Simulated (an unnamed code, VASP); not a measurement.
Zr16CO in VASP and in the unnamed code

Contents of INCAR:

```
  PREC = Accurate
  ENCUT = 520
  EDIFF = 1E-6
  ISMEAR = 0
  SIGMA = 0.1
  LREAL = Auto
  LASPH = T
  NELM = 100
  ALGO = Normal
  ISIF = 2
  LWAVE = F
  LCHARG = F
  LDIPOL = T
  IDIPOL = 3
  DIPOL = 0.5 0.5 0.331
  GGA = PE
  IVDW = 12
  NBANDS = 116
```

The input KPOINTS:

```
Automatic mesh
0
Gamma
  6 6 1
```

The input POSCAR:

```
Zr16CO
1.0
    6.3664247930      0.0000000000      0.0000000000
   -3.1832123965      5.5134856020      0.0000000000
    0.0000000000      0.0000000000     26.3887892199
Zr O C
16 1 1
Direct
    0.3333333333      0.1666666667      0.1515795199
    0.3333333333      0.6666666667      0.1515795199
    0.8333333333      0.1666666667      0.1515795199
    0.8333333333      0.6666666667      0.1515795199
    0.1666666667      0.3333333333      0.2484984142
    0.1666666667      0.8333333333      0.2484984142
    0.6666666667      0.3333333333      0.2484984142
    0.6666666667      0.8333333333      0.2484984142
    0.3333333333      0.1666666667      0.3480502090
    0.3333333333      0.6666666667      0.3480502090
    0.8333333333      0.1666666667      0.3480502090
    0.8333333333      0.6666666667      0.3480502090
    0.1666666667      0.3333333333      0.4410505205
    0.1666666667      0.8333333333      0.4410505205
    0.6666666667      0.3333333333      0.4410505205
    0.6666666667      0.8333333333      0.4410505205
    0.5000000000      0.5000000000      0.5774720884
    0.5000000000      0.5000000000      0.6210512003
```

Input for the unnamed code:

```yaml
crystal:
  lattice:
    - [6.366424793, 0.0, 0.0]
    - [-3.1832123965, 5.513485602, 0.0]
    - [0.0, 0.0, 26.3887892199]
  atoms:
    - { symbol: Zr, position: [0.3333333333, 0.1666666667, 0.1515795199] }
    - { symbol: Zr, position: [0.3333333333, 0.6666666667, 0.1515795199] }
    - { symbol: Zr, position: [0.8333333333, 0.1666666667, 0.1515795199] }
    - { symbol: Zr, position: [0.8333333333, 0.6666666667, 0.1515795199] }
    - { symbol: Zr, position: [0.1666666667, 0.3333333333, 0.2484984142] }
    - { symbol: Zr, position: [0.1666666667, 0.8333333333, 0.2484984142] }
    - { symbol: Zr, position: [0.6666666667, 0.3333333333, 0.2484984142] }
    - { symbol: Zr, position: [0.6666666667, 0.8333333333, 0.2484984142] }
    - { symbol: Zr, position: [0.3333333333, 0.1666666667, 0.348050209] }
    - { symbol: Zr, position: [0.3333333333, 0.6666666667, 0.348050209] }
    - { symbol: Zr, position: [0.8333333333, 0.1666666667, 0.348050209] }
    - { symbol: Zr, position: [0.8333333333, 0.6666666667, 0.348050209] }
    - { symbol: Zr, position: [0.1666666667, 0.3333333333, 0.4410505205] }
    - { symbol: Zr, position: [0.1666666667, 0.8333333333, 0.4410505205] }
    - { symbol: Zr, position: [0.6666666667, 0.3333333333, 0.4410505205] }
    - { symbol: Zr, position: [0.6666666667, 0.8333333333, 0.4410505205] }
    - { symbol: O, position: [0.5, 0.5, 0.5774720884] }
    - { symbol: C, position: [0.5, 0.5, 0.6210512003] }
basis:
  ecutwfc: 420
kpoints:
  mp_grid: { grid: [6, 6, 1] }
hamiltonian:
  xc: pbe
  dispersion: d3bj
scf:
  occupations: { method: gaussian, width: 0.1 }
output:
  forces: true
  eigenvalues: true
  write_density: true
  write_potential: true
  elf: true
  volumetric_format: npy
efield:
  axis: 3
  dipole_correction: true
  ramp_width: 0.04
```

Alike in both runs: task single point; functional PBE; dispersion D3(BJ); k mesh 6 × 6 × 1; occupations gaussian, width 0.1 eV; no spin polarisation.

|  | VASP | unnamed code |
| --- | --- | --- |
| version | VASP 6.6.1 | unnamed code |
| potentials or method | VASP PAW PBE potentials, release 64 (Zr_sv, O, C) | scalar-relativistic, plane waves, PAW |
| plane-wave cutoff (eV) | 520 | 420 |
| valence electrons in the cell | 202 | 202 |

```tsv
	VASP	unnamed code	unnamed code less VASP
gap on the k mesh at the Fermi level (eV)	none	none	-
rms of the force components (eV/Å)	0.209	0.336	+0.1260
```

Atom by atom the forces differ by 0.162 eV/Å (rms over components). A gap of «none» marks a metal or a gap that the smearing closes. One of these differences is far larger than is usual between the two programs; its cause wasn't traced. The unnamed code's warnings: xc potential rough in thin density.

Noted on VASP's run: the standard files for N, O and F lose accuracy on very short bonds.

Run times:

- unnamed code: 24 s of wall time on 4 threads of an Arm Neoverse V2, started by `dft run input.yaml --threads 4 --pin off --max-ram 12288MiB --backend cpu --events-out ev --progress --plain --runs-dir out`.

Each time is that of a single run on a shared host, so it is rough. A time includes anything else that the run computed. The unnamed code was a development build. These times show the scale of the cost.
